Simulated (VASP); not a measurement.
# BaTiO3 (P4/mmm) in VASP: further runs, part 2 of 3

VASP 6.6.1. Earlier steps stand in the parts before.

### 4 Single point, r2SCAN

This run uses another cell than the first one, of 17.03 Å³/atom.

POSCAR

```
BaTiO3
1.0
    4.1124670000      0.0000000000      0.0000000000
    0.0000000000      4.1124670000      0.0000000000
    0.0000000000      0.0000000000      5.0356130000
Ba Ti O
1 1 3
Direct
    0.0000000000      0.0000000000      0.0000000000
    0.5000000000      0.5000000000      0.5000000000
    0.0000000000      0.5000000000      0.5000000000
    0.5000000000      0.0000000000      0.5000000000
    0.0000000000      0.0000000000      0.5000000000
```

INCAR.step1

```
SYSTEM = BaTiO3
PREC = Accurate
ENCUT = 660
ISMEAR = -1
SIGMA = 0.05
LREAL = .FALSE.
LASPH = .TRUE.
NELM = 120
NBANDS = 28
GGA = PE
ALGO = Normal
EDIFF = 1E-5
LWAVE = .TRUE.
LCHARG = .FALSE.
GGA_COMPAT = .FALSE.
```

INCAR.step2

```
SYSTEM = BaTiO3
PREC = Accurate
ENCUT = 660
EDIFF = 1E-6
ISMEAR = -1
SIGMA = 0.05
LREAL = .FALSE.
LASPH = .TRUE.
NELM = 120
ALGO = Normal
ISIF = 2
LWAVE = .FALSE.
LCHARG = .FALSE.
METAGGA = R2SCAN
LMIXTAU = .TRUE.
NBANDS = 28
ISTART = 1
GGA_COMPAT = .FALSE.
```

KPOINTS

```
Automatic mesh
0
G
  6 6 4
  0 0 0
```

Potentials or basis: VASP PAW PBE potentials, release 64 (Ba_sv, Ti_sv, O).

The run is started by

```sh
$ cat potpaw_PBE.64/Ba_sv/POTCAR potpaw_PBE.64/Ti_sv/POTCAR potpaw_PBE.64/O/POTCAR > POTCAR
$ cp INCAR.step1 INCAR
$ mpirun -np 1 vasp_std > vasp.out
$ cp INCAR.step2 INCAR
$ mpirun -np 1 vasp_std > vasp.out
```

OUTCAR:

```text
SYSTEM = BaTiO3
   PREC = Accurate
   ENCUT = 660
   EDIFF = 1E-6
   ISMEAR = -1
   LREAL = .FALSE.
   LASPH = .TRUE.
   NELM = 120
   ISIF = 2
   METAGGA = R2SCAN
   ISTART = 1

 ion  position               nearest neighbor table
   1  0.000  0.000  0.000-   5 2.52   5 2.52   3 3.25   3 3.25   4 3.25   4 3.25   3 3.25   3 3.25
                             4 3.25   4 3.25
   2  0.500  0.500  0.500-   3 2.06   4 2.06   4 2.06   3 2.06
   3  0.000  0.500  0.500-   2 2.06   2 2.06   1 3.25   1 3.25   1 3.25   1 3.25
[... 951 lines left out ...]
  -------------------------------------------------------------------------------------
  Total       -1.2471327     -1.2471327     -0.8166661      0.0000000     -0.0000000      0.0000000
  in kB      -23.4620558    -23.4620558    -15.3637734      0.0000000     -0.0000000      0.0000000
  external PRESSURE =     -20.7626283 kB  Pullay stress =       0.0000000 kB

 VOLUME and BASIS-vectors are now :
 -----------------------------------------------------------------------------
  energy-cutoff  :      660.00
  volume of cell :       85.16
      direct lattice vectors                 reciprocal lattice vectors
     4.112467000  0.000000000  0.000000000     0.243163045  0.000000000  0.000000000
     0.000000000  4.112467000  0.000000000     0.000000000  0.243163045  0.000000000
     0.000000000  0.000000000  5.035613000     0.000000000  0.000000000  0.198585555

 POSITION                                       TOTAL-FORCE (eV/Angst)
 -----------------------------------------------------------------------------------
      0.00000      0.00000      0.00000         0.000000      0.000000      0.000000
      2.05623      2.05623      2.51781         0.000000      0.000000      0.000000
      0.00000      2.05623      2.51781         0.000000      0.000000      0.000000
      2.05623      0.00000      2.51781         0.000000      0.000000      0.000000
      0.00000      0.00000      2.51781         0.000000      0.000000      0.000000
 -----------------------------------------------------------------------------------
    total drift:                                0.000000      0.000000      0.000000

  FREE ENERGIE OF THE ION-ELECTRON SYSTEM (eV)
  ---------------------------------------------------
  free  energy   TOTEN  =       -64.4089289476 eV

  energy  without entropy=      -64.3952644769  energy(sigma->0) =      -64.40209671
```

Run time: 6 min. Hardware: 1 thread of Intel Xeon Platinum 8375C at 2.90GHz (Ice Lake), shared host; peak memory 0.31 GiB.

What came out:

* Free energy: -64.4089 eV
* Pressure: -2.1 GPa
* Band gap on the k mesh: zero (bands 20 and 21 overlap by 2.17 eV)

Levels at points of the mesh, in eV from the Fermi level:
```
           k point  band 18  band 19  band 20  band 21  band 22  band 23
(0.00, 0.00, 0.00)    -2.09    -1.58     0.17     0.29     0.29     1.59
(0.50, 0.00, 0.00)    -1.97    -1.79    -0.83     0.47     0.85     1.44
(0.50, 0.50, 0.00)    -2.29    -2.29    -2.04    -1.72     1.75     1.75
(0.00, 0.00, 0.50)    -3.02    -0.11     0.21     0.40     0.40     0.51
(0.50, 0.00, 0.50)    -3.04    -2.16    -0.19     0.18     0.85     1.66
(0.50, 0.50, 0.50)    -2.87    -2.49    -2.49    -0.58     0.10     1.73
```

Caveat: the PAW data sets were made with another functional, which shifts forces and pressure a little; spin-orbit coupling is left out, which moves the levels of the heavy elements.

### 5 Single point, r2SCAN

This run uses another cell than the first one, of 17.20 Å³/atom.

Changes to POSCAR since step 4:

```diff
@@ -2,4 +2,4 @@
 1.0
-    4.1124670000      0.0000000000      0.0000000000
-    0.0000000000      4.1124670000      0.0000000000
+    4.1330293350      0.0000000000      0.0000000000
+    0.0000000000      4.1330293350      0.0000000000
     0.0000000000      0.0000000000      5.0356130000
```

INCAR.step1

```
SYSTEM = BaTiO3
PREC = Accurate
ENCUT = 660
ISMEAR = -1
SIGMA = 0.05
LREAL = .False.
LASPH = .True.
NELM = 120
NBANDS = 28
GGA = PE
ALGO = Normal
EDIFF = 1E-5
LWAVE = .True.
LCHARG = .False.
GGA_COMPAT = .False.
```

INCAR.step2

```
SYSTEM = BaTiO3
PREC = Accurate
ENCUT = 660
EDIFF = 1E-6
ISMEAR = -1
SIGMA = 0.05
LREAL = .False.
LASPH = .True.
NELM = 120
ALGO = Normal
ISIF = 2
LWAVE = .False.
LCHARG = .False.
METAGGA = R2SCAN
LMIXTAU = .True.
NBANDS = 28
ISTART = 1
GGA_COMPAT = .False.
```

KPOINTS

```
regular mesh
0
Gamma
  6 6 4
  0 0 0
```

Potentials or basis: VASP PAW PBE potentials, release 64 (Ba_sv, Ti_sv, O).

The run is started by

```sh
$ cat potpaw_PBE.64/Ba_sv/POTCAR potpaw_PBE.64/Ti_sv/POTCAR potpaw_PBE.64/O/POTCAR > POTCAR
$ cp INCAR.step1 INCAR
$ mpirun -np 1 vasp_std > vasp.out
$ cp INCAR.step2 INCAR
$ mpirun -np 1 vasp_std > vasp.out
```

OUTCAR:

```text
SYSTEM = BaTiO3
   PREC = Accurate
   ENCUT = 660
   EDIFF = 1E-6
   ISMEAR = -1
   LREAL = .False.
   LASPH = .True.
   NELM = 120
   ISIF = 2
   METAGGA = R2SCAN
   ISTART = 1

 ion  position               nearest neighbor table
   1  0.000  0.000  0.000-   5 2.52   5 2.52   3 3.26   3 3.26   4 3.26   4 3.26   3 3.26   3 3.26
                             4 3.26   4 3.26
   2  0.500  0.500  0.500-   3 2.07   4 2.07   4 2.07   3 2.07
   3  0.000  0.500  0.500-   2 2.07   2 2.07   1 3.26   1 3.26   1 3.26   1 3.26
   4  0.500  0.000  0.500-   2 2.07   2 2.07   1 3.26   1 3.26   1 3.26   1 3.26
   5  0.000  0.000  0.500-   1 2.52   1 2.52

  LATTYP: Found a simple tetragonal cell.
 ALAT       =     4.1330293350
 C/A-ratio  =     1.2183830774

  Lattice vectors:

 A1 = (   4.1330293350,   0.0000000000,   0.0000000000)
 A2 = (   0.0000000000,   4.1330293350,   0.0000000000)
 A3 = (   0.0000000000,   0.0000000000,   5.0356130000)

Analysis of symmetry for initial positions (statically):
=====================================================================
 Subroutine PRICEL returns:
 Original cell was already a primitive cell.

 Routine SETGRP: Setting up the symmetry group for a
 simple tetragonal supercell.

 Subroutine GETGRP returns: Found 16 space group operations
 (whereof 16 operations were pure point group operations)
 out of a pool of 16 trial point group operations.

The static configuration has the point symmetry D_4h.

Analysis of symmetry for dynamics (positions and initial velocities):
=====================================================================
 Subroutine PRICEL returns:
 Original cell was already a primitive cell.

 Routine SETGRP: Setting up the symmetry group for a
 simple tetragonal supercell.

 Subroutine GETGRP returns: Found 16 space group operations
 (whereof 16 operations were pure point group operations)
[... 120 lines left out ...]
   NUPDOWN=      -1.0000    fix difference up-down
   EMIN   =  10.00;   EMAX   =-10.00  energy-range for DOS
   EFERMI =   0.00;   METHOD = LEGACY
   ISMEAR =    -1;   SIGMA  =   0.05  broadening in eV -4-tet -1-fermi 0-gaus
   EFERMI_NEDOS =   21; number of points for ismear=-14 and -15
   IALGO  =     38    algorithm
   IMIX   =      4    mixing-type and parameters
     AMIX     =   0.40;   BMIX     =  1.00
     AMIX_MAG =   1.60;   BMIX_MAG =  1.00
  volume/ion in A,a.u.               =      17.20       116.10
  Fermi-wavevector in a.u.,A,eV,Ry     =   1.268328  2.396793 21.887107  1.608657
  Thomas-Fermi vector in A             =   2.401429
   LORBIT       =      0    0 simple, 1 ext, 2 COOP (PROOUT), +10 PAW based schemes
   METAGGA = R2SCAN    functional components
   LHFCALC =     F    Hartree Fock is set to
   AEXX    =    0.0000 exact exchange contribution
   IVDW    =     0    specifies the selected vdW correction
   LEPSILON=     F    determine dielectric tensor
   LRPA    =     F    only Hartree local field effects (RPA)
 non-spin polarized calculation
  energy-cutoff  :      660.00
  volume of cell :       86.02
 maximum number of plane-waves:      3358
 NGX is ok and might be reduce to    36

 number of electron      40.0000004 magnetization

 Free energy of the ion-electron system (eV)
  ---------------------------------------------------
  ext. energy  EPLUGINS =         0.00000000
  ---------------------------------------------------
  free energy    TOTEN  =       -64.39385856 eV

  energy without entropy =      -64.37990208  energy(sigma->0) =      -64.38688032

 E-fermi :   4.2026     XC(G=0): -10.3304

 val. band max:        4.1974178715   @ k =   0.3333   0.3333   0.5000
 cond. band min:       4.2204924518   @ k =   0.5000   0.3333   0.5000
 fundamental gap:      0.0230745803
 Fermi energy:         4.2026128131

 k-point     1 :       0.0000    0.0000    0.0000
  band No.  band energies     occupation
      1     -56.5158      2.00000
      2     -31.8144      2.00000
      3     -31.8144      2.00000
      4     -31.4303      2.00000
      5     -24.6339      2.00000
      6     -17.2008      2.00000
[... 733 lines left out ...]
     27       6.7819      0.00000
     28       8.3279      0.00000

 [... further k-points ...]
[... 5 lines left out ...]
  --------------------------------------------------------------------------------------
  -------------------------------------------------------------------------------------
  Total       -2.0269378     -2.0269378     -0.9103988      0.0000000     -0.0000000      0.0000000
  in kB      -37.7538871    -37.7538871    -16.9571522      0.0000000     -0.0000000      0.0000000
  external PRESSURE =     -30.8216421 kB  Pullay stress =       0.0000000 kB

 VOLUME and BASIS-vectors are now :
 -----------------------------------------------------------------------------
  energy-cutoff  :      660.00
  volume of cell :       86.02
      direct lattice vectors                 reciprocal lattice vectors
     4.133029335  0.000000000  0.000000000     0.241953279  0.000000000  0.000000000
     0.000000000  4.133029335  0.000000000     0.000000000  0.241953279  0.000000000
     0.000000000  0.000000000  5.035613000     0.000000000  0.000000000  0.198585555

 POSITION                                       TOTAL-FORCE (eV/Angst)
 -----------------------------------------------------------------------------------
      0.00000      0.00000      0.00000         0.000000      0.000000      0.000000
      2.06651      2.06651      2.51781         0.000000      0.000000      0.000000
      0.00000      2.06651      2.51781         0.000000      0.000000      0.000000
      2.06651      0.00000      2.51781         0.000000      0.000000      0.000000
      0.00000      0.00000      2.51781         0.000000      0.000000      0.000000
 -----------------------------------------------------------------------------------
    total drift:                                0.000000      0.000000      0.000000

  FREE ENERGIE OF THE ION-ELECTRON SYSTEM (eV)
  ---------------------------------------------------
  free  energy   TOTEN  =       -64.3938585558 eV

  energy  without entropy=      -64.3799020751  energy(sigma->0) =      -64.38688032
```

OUTCAR.step1:

```text
SYSTEM = BaTiO3
   PREC = Accurate
   ENCUT = 660
   ISMEAR = -1
   LREAL = .False.
   LASPH = .True.
[... 978 lines left out ...]
      0.00000      2.06651      2.51781         0.000000      0.000000      0.000000
      2.06651      0.00000      2.51781         0.000000      0.000000      0.000000
      0.00000      0.00000      2.51781         0.000000      0.000000      0.000000
 -----------------------------------------------------------------------------------
    total drift:                                0.000000      0.000000      0.000000

  FREE ENERGIE OF THE ION-ELECTRON SYSTEM (eV)
  ---------------------------------------------------
  free  energy   TOTEN  =       -31.0637844848 eV

  energy  without entropy=      -31.0265589657  energy(sigma->0) =      -31.04517173
```

OSZICAR.step1:

```text
N       E                     dE             d eps       ncg     rms          rms(c)
DAV:   1     0.478439199314E+03    0.47844E+03   -0.23131E+04  1680   0.174E+03
[... 11 lines left out ...]
DAV:  13    -0.310802723700E+02    0.20816E-01   -0.36877E-02  2076   0.138E+00    0.972E-01
DAV:  14    -0.310645287112E+02    0.15744E-01   -0.49073E-02  2364   0.134E+00    0.242E-01
DAV:  15    -0.310639111096E+02    0.61760E-03   -0.52532E-03  2672   0.490E-01    0.112E-01
DAV:  16    -0.310638046242E+02    0.10649E-03   -0.12049E-03  2348   0.237E-01    0.566E-02
DAV:  17    -0.310638311219E+02   -0.26498E-04   -0.10129E-04  2112   0.641E-02    0.513E-02
DAV:  18    -0.310637940452E+02    0.37077E-04   -0.51278E-05  1892   0.525E-02    0.289E-02
DAV:  19    -0.310637844848E+02    0.95604E-05   -0.69506E-05  2148   0.523E-02
   1 F= -.31063784E+02 E0= -.31045172E+02  d E =-.372255E-01
```

Run time: 6.5 min. Hardware: 1 thread of Intel Xeon Platinum 8375C at 2.90GHz (Ice Lake), shared host; peak memory 0.31 GiB.

What came out:

| Quantity | Value |
| --- | --- |
| Free energy | -64.3939 eV |
| Pressure | -3.1 GPa |
| Band gap on the k mesh | zero (bands 20 and 21 overlap by 2.11 eV) |

Levels at points of the mesh, in eV from the Fermi level:
```
           k point  band 18  band 19  band 20  band 21  band 22  band 23
(0.00, 0.00, 0.00)    -2.07    -1.58     0.16     0.29     0.29     1.52
(0.50, 0.00, 0.00)    -1.97    -1.78    -0.84     0.46     0.81     1.45
(0.50, 0.50, 0.00)    -2.29    -2.29    -2.02    -1.69     1.71     1.71
(0.00, 0.00, 0.50)    -3.02    -0.11     0.20     0.40     0.40     0.52
(0.50, 0.00, 0.50)    -3.03    -2.17    -0.18     0.17     0.81     1.62
(0.50, 0.50, 0.50)    -2.85    -2.49    -2.49    -0.54     0.09     1.69
```

Caveat: the cell stands under tension; the PAW data sets were made with another functional, which shifts forces and pressure a little; spin-orbit coupling is left out, which moves the levels of the heavy elements.

[end of part 2 of 3]

The gap in the log of VASP goes by the Fermi energy; the results here count the filled bands.